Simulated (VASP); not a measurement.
Input of a VASP 6.6.1 run:

The input INCAR:

```
SYSTEM = Ta
PREC = Accurate
ENCUT = 500
EDIFF = 1E-6
ISMEAR = -1
SIGMA = 0.05
LREAL = .FALSE.
LASPH = .TRUE.
NELM = 120
ALGO = Normal
ISIF = 2
LWAVE = .FALSE.
LCHARG = .TRUE.
GGA = PE
LELF = .TRUE.
LVHAR = .TRUE.
NBANDS = 12
GGA_COMPAT = .FALSE.
```

File KPOINTS:

```
regular mesh
0
G
  9 9 9
  0 0 0
```

Contents of POSCAR:

```
Ta
1.0
   -1.6609750520      1.6609750520      1.6609750520
    1.6609750520     -1.6609750520      1.6609750520
    1.6609750520      1.6609750520     -1.6609750520
Ta
1
Direct
    0.0000000000      0.0000000000      0.0000000000
```

Potentials or basis: VASP PAW PBE potentials, release 64 (Ta_pv).

Run with:

```bash
$ cat potpaw_PBE.64/Ta_pv/POTCAR > POTCAR
$ mpirun -np 1 vasp_std > vasp.out
```

Q: Predict the pressure.

A: 0.1 GPa.

Cost: the PBE single point behind this took 7.6 s (wall time) on one MPI rank of Intel Xeon 8259CL. The host was shared with other jobs, which can slow a run.
